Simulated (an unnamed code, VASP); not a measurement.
## La2O3 in VASP and in the unnamed code

POSCAR

```
La2O3
1.0
    3.9380000000      0.0000000000      0.0000000000
   -1.9690000000      3.4104080401      0.0000000000
    0.0000000000      0.0000000000      6.1360000000
La O
2 3
Direct
    0.3333333333      0.6666666667      0.2465857524
    0.6666666667      0.3333333333      0.7534142476
    0.3333333333      0.6666666667      0.6459148686
    0.6666666667      0.3333333333      0.3540851314
    0.0000000000      0.0000000000      0.0000000000
```

File INCAR.step1:

```
  PREC = Accurate
  ENCUT = 520
  EDIFF = 1E-5
  ISMEAR = 0
  SIGMA = 0.01
  LREAL = F
  LASPH = T
  NELM = 80
  ALGO = Normal
  ISIF = 2
  LWAVE = T
  LCHARG = F
  GGA = PE
  NBANDS = 28
  KPAR = 4
```

INCAR.step2

```
  PREC = Accurate
  ENCUT = 520
  EDIFF = 1E-6
  ISMEAR = 0
  SIGMA = 0.01
  LREAL = F
  LASPH = T
  NELM = 80
  ALGO = Normal
  ISIF = 2
  LWAVE = F
  LCHARG = F
  GGA = PE
  LHFCALC = T
  HFSCREEN = 0.2079
  PRECFOCK = Fast
  ISTART = 1
  NBANDS = 28
  KPAR = 4
```

Contents of KPOINTS:

```
Automatic mesh
0
Gamma
  6 6 4
```

Input for the unnamed code:

```yaml
crystal:
  lattice:
    - [3.938, 0.0, 0.0]
    - [-1.969, 3.4104080401, 0.0]
    - [0.0, 0.0, 6.136]
  atoms:
    - { symbol: La, position: [0.3333333333, 0.6666666667, 0.2465857524] }
    - { symbol: La, position: [0.6666666667, 0.3333333333, 0.7534142476] }
    - { symbol: O, position: [0.3333333333, 0.6666666667, 0.6459148686] }
    - { symbol: O, position: [0.6666666667, 0.3333333333, 0.3540851314] }
    - { symbol: O, position: [0.0, 0.0, 0.0] }
scf:
  occupations: { method: fixed }
output:
  eigenvalues: true
  write_density: true
  write_potential: true
  elf: true
  volumetric_format: npy
hamiltonian:
  xc: hse06
basis:
  ecutwfc: 560
kpoints:
  mp_grid: { grid: [6, 6, 4] }
```

Alike in both runs: task single point; functional HSE06; k mesh 6 × 6 × 4; no spin polarisation.

|  | VASP | unnamed code |
| --- | --- | --- |
| version | VASP 6.6.1 | unnamed code |
| potentials or method | VASP PAW PBE potentials, release 64 (La, O) | scalar-relativistic, plane waves, PAW |
| plane-wave cutoff (eV) | 520 | 560 |
| occupations | gaussian, width 0.01 eV | fixed |
| valence electrons in the cell | 40 | 40 |

VASP gave:

* gap on the k mesh at the Fermi level (eV): 5.28
* least direct gap on the mesh (eV): 5.42

Task: What did the unnamed code give for the same quantities?

Result: gap on the k mesh at the Fermi level (eV): 5.28; least direct gap on the mesh (eV): 5.41.

Neither program's run includes spin-orbit coupling.

Run times:

- unnamed code: 30 s of wall time on 8 threads of an Intel Xeon Platinum 8259CL (Skylake/Cascade Lake), started by `dft run input.yaml --threads 8 --pin off --max-ram 16384MiB --backend cpu --events-out ev --progress --plain --runs-dir out`.

Each run was timed once on a host shared with other jobs, which can slow it. A time includes anything else that the run computed. The unnamed code was a development build.
